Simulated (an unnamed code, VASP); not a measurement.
# TiO2: VASP beside the unnamed code

```
Ti O
1.0
     2.96826    0.00000    0.00000
     0.00021    4.70761    0.00000
     1.48357    0.24235    7.08346
Ti O
3 6
Cartesian
  0.0111 0.0020 0.0050
  1.4933 2.3377 2.2452
  2.9797 2.6161 4.8486
  1.4969 0.9041 0.9105
  2.9795 1.5111 3.2009
  1.4967 1.6498 5.7110
  2.9804 3.3042 1.3825
  1.4963 3.4427 3.8925
  2.9811 4.0496 6.1826
```

Alike in both runs: task relaxation of cell and atoms; functional PBEsol; k mesh 9 × 6 × 4; occupations fermi-dirac, width 0.05 eV; no spin polarisation; Hubbard terms Ti d U = 3.0 eV.

```csv
,VASP,unnamed code
version,VASP 6.6.1,unnamed code
potentials or method,"VASP PAW PBE potentials, release 64 (Ti_sv, O)",unnamed-code PAW
plane-wave cutoff (eV),600,420
valence electrons in the cell,72,72
```

VASP gave:

| Property | Result |
| --- | --- |
| gap on the k mesh at the Fermi level, each at its own relaxed structure (eV) | 2.59 |
| relaxed volume (Å³/atom) | 11.15 |
| relaxed length of the cell vector where the two differ most in proportion (Å) | 7.266 |

Problem. Which values does the unnamed code return?

Solution. gap on the k mesh at the Fermi level, each at its own relaxed structure (eV): 2.61; relaxed volume (Å³/atom): 11.02; relaxed length of the cell vector where the two differ most in proportion (Å): 7.235.

VASP's potentials were made for PBE, not for PBEsol. The programs project onto different local orbitals, so the same U acts differently, and such runs can settle in different states.

Noted on the unnamed code's run: odd divisions of the mesh miss points on the zone boundary, where band edges often lie, so the gap on the mesh can be too wide; the plane-wave basis is chosen anew once the cell has moved, so the energies of steps on either side of that aren't comparable.

Cost of the runs:

|  | VASP | unnamed code |
| --- | --- | --- |
| wall time | not given | 138 s |
| run on | 4 cores (one MPI rank each) | 4 threads |
| processor | Intel Xeon 6975P-C (Granite Rapids) | Arm Neoverse V1 |
| launch command | `mpirun -np 4 vasp_std > vasp.out` | `dft run input.yaml --threads 4 --pin off --max-ram 11264MiB --backend cpu --events-out ev --progress --plain --runs-dir out` |

Each time is that of a single run on a shared host, so it is rough. The unnamed code's time covers its whole relaxation, of 8 steps. The unnamed code was a development build. These times show the scale of the cost.
